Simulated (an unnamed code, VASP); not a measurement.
## One calculation of BaZnSbCl, two programs

```
CELL_PARAMETERS angstrom
4.70218 0.00000 0.00000
0.00000 4.70218 0.00000
0.00000 0.00000 10.36020
ATOMIC_POSITIONS crystal
Ba 0.75000 0.75000 0.35079
Ba 0.25000 0.25000 0.64921
Cl 0.25000 0.75000 0.50000
Cl 0.75000 0.25000 0.50000
Zn 0.25000 0.75000 0.00000
Zn 0.75000 0.25000 0.00000
Sb 0.25000 0.25000 0.16604
Sb 0.75000 0.75000 0.83396
```

Alike in both runs: task single point; functional PBE; k mesh 4 × 4 × 2; no spin polarisation.

```csv
,VASP,unnamed code
version,VASP 6.6.1,unnamed code
potentials or method,"VASP PAW PBE potentials, release 64 (Ba_sv, Cl, Zn, Sb_d_GW)",PAW plane waves
plane-wave cutoff (eV),500,420
occupations,"fermi-dirac, width 0.1 eV",fermi-dirac
valence electrons in the cell,88,88
```

VASP gave:

- gap on the k mesh at the Fermi level (eV): none
- pressure (GPa): 4.5
- traceless stress, the component that is largest in VASP (GPa): -0.97
- rms of the force components (eV/Å): 0.991

Q: What did the unnamed code give for the same quantities?

A: gap on the k mesh at the Fermi level (eV): none; pressure (GPa): 3.8; traceless stress, the component that is largest in VASP (GPa): -0.92; rms of the force components (eV/Å): 0.924.

Atom by atom the forces differ by 0.067 eV/Å (rms over components). A gap of «none» marks a metal or a gap that the smearing closes.

Spin-orbit coupling is off throughout.

Cost of the runs:

|  | VASP | unnamed code |
| --- | --- | --- |
| wall time | not given | 3.2 s |
| run on | 1 core | 1 thread |
| processor | Intel Xeon 6975P-C (Granite Rapids) | AMD EPYC 9R45 (Zen 5) |
| launch command | `mpirun -np 1 vasp_std > vasp.out` | `dft run input.yaml --threads 1 --pin off --max-ram 2560MiB --backend cpu --events-out ev --progress --plain --runs-dir out` |

Each run was timed once on a host shared with other jobs, which can slow it. A time includes anything else that the run computed. The unnamed code was a development build. These times show the scale of the cost.
